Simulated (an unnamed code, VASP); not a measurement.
# One calculation of As3P2, two programs

```
P As
1.0
     3.18785    1.84050    5.80173
    -3.18785    1.84050    5.80173
     0.00000   -3.68101    5.80173
P As
4 6
Direct
  0.34702 0.34702 0.34702
  0.15298 0.15298 0.15298
  0.65298 0.65298 0.65298
  0.84702 0.84702 0.84702
  0.54386 0.95614 0.25000
  0.25000 0.54386 0.95614
  0.95614 0.25000 0.54386
  0.45614 0.04386 0.75000
  0.75000 0.45614 0.04386
  0.04386 0.75000 0.45614
```

Alike in both runs: functional PBE; k mesh 6 × 6 × 6; occupations gaussian, width 0.1 eV; no spin polarisation.

The unnamed code relaxed the structure, and its values are those at the end. VASP's run is a single point on that final structure, the one shown.

```csv
,VASP,unnamed code
version,VASP 6.6.1,unnamed code
potentials or method,"VASP PAW PBE potentials, release 64 (P, As)","scalar-relativistic, plane waves, PAW"
plane-wave cutoff (eV),520,420
valence electrons in the cell,50,110
```

```tsv
	VASP	unnamed code	unnamed code less VASP
gap on the k mesh at the Fermi level (eV)	none	none	-
pressure (GPa)	0.1	0.0	-0.10
```

A gap of «none» marks a metal or a gap that the smearing closes. VASP's potentials hold 50 valence electrons a cell and the unnamed code's 110, so a difference there can come from the potentials and not from the codes.

Cost of the runs:

- unnamed code: 5.1 min of wall time on 1 thread of an Arm Neoverse N1, started by `dft run input.yaml --threads 1 --pin off --max-ram 2560MiB --backend cpu --events-out ev --progress --plain --runs-dir out`.

Each time is that of a single run on a shared host, so it is rough. The unnamed code's time covers its whole relaxation, of 6 steps. The unnamed code was a development build.
